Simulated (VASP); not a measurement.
Set up this calculation in VASP 6.6.1, as the native input.

* Task: single point
* Functional: PBEsol
* Potentials or basis: VASP PAW PBE potentials, release 64 (Si)
* Cutoff: 500 eV
* k mesh: 14 × 14 × 14
* Occupations: fermi-dirac, width 0.03 eV
* Spin: no spin polarisation
* Dipole correction: no
* Further INCAR settings: ALGO = Normal; EDIFF = 1e-06; NBANDS = 8

The structure of Si lies in POSCAR:

```
Si
1.0
    2.5323493578      0.0000000000      0.0000000000
    0.0000000000      2.5323493578      0.0000000000
    0.0000000000      0.0000000000      2.5323493578
Si
1
Direct
    0.0000000000      0.0000000000      0.0000000000
```

This isn't the form of Si at room conditions, which is diamond.

One way to write it, as run:

INCAR

```
SYSTEM = Si
PREC     = Accurate       ! precision mode
ENCUT    = 500            ! plane-wave cutoff, eV
EDIFF    = 1E-6           ! SCF threshold, eV
ISMEAR   = -1             ! smearing method
SIGMA    = 0.03           ! smearing width, eV
LREAL    = .False.        ! projectors in reciprocal space
LASPH    = .True.         ! aspherical terms in the spheres
NELM     = 120            ! most SCF steps
ALGO     = Normal         ! electronic algorithm
ISIF     = 2              ! what is computed and relaxed
LWAVE    = .False.        ! write WAVECAR
LCHARG   = .True.         ! write CHGCAR
GGA      = PS             ! functional
LELF     = .True.         ! ELF
LVHAR    = .True.       
NBANDS   = 8              ! bands
GGA_COMPAT= .False.
```

KPOINTS

```
regular mesh
0
Gamma
  14 14 14
  0 0 0
```

Potentials or basis: VASP PAW PBE potentials, release 64 (Si).

Run with:

```sh
$ cat potpaw_PBE.64/Si/POTCAR > POTCAR
$ mpirun -np 1 vasp_std > vasp.out
```

It gave:

```yaml
Pressure: -2.2 GPa
Band_gap_on_the_k_mesh: zero (bands 2 and 3 overlap by 10.32 eV)
```

Caveat: the PAW data sets were made with another functional, which shifts forces and pressure a little.

It took 6.2 s on 1 thread of Intel(R) Xeon(R) 6975P-C (Granite Rapids) (shared host), peak memory 0.12 GiB.
